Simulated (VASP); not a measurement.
Hg, 3 atoms in the cell. The structure is hexagonal, space group P6/mmm (No. 191). Conventional cell: a = 4.540 Å, b = 4.540 Å, c = 3.870 Å, α = 90.00°, β = 90.00°, γ = 120.00°. Within 3.5 Å of Hg (site symmetry -6m2) lie 9 Hg at 2.62 to 3.26 Å. Within 4.3 Å of Hg (site symmetry 6/mmm) lie 14 Hg at 3.26 to 3.87 Å. 

```yaml
Program: VASP 6.6.1
Task: single point
Functional: PBE
Potentials_or_basis: VASP PAW PBE potentials, release 64 (Hg)
Cutoff: 500 eV
k_mesh: 3 × 3 × 1
Occupations: methfessel-paxton, width 0.136057 eV
Spin: no spin polarisation
Dipole_correction: no
Further_INCAR_settings: ALGO = Normal; EDIFF = 1e-06; NBANDS = 25
```

Potentials or basis: VASP PAW PBE potentials, release 64 (Hg).

The run is started by

```bash
$ cat potpaw_PBE.64/Hg/POTCAR > POTCAR
$ mpirun -np 1 vasp_std > vasp.out
```

Hardware: 1 thread of Intel(R) Xeon(R) Platinum 8259CL CPU @ 2.50GHz (Skylake/Cascade Lake), with other jobs on the host.

Question: How long does it take, and how much memory?

Answer: Run time: 9.3 s on 1 thread of Intel(R) Xeon(R) Platinum 8259CL CPU @ 2.50GHz (Skylake/Cascade Lake), on a shared host, peak memory 0.17 GiB. Counts: scf iterations 12, k points 3.
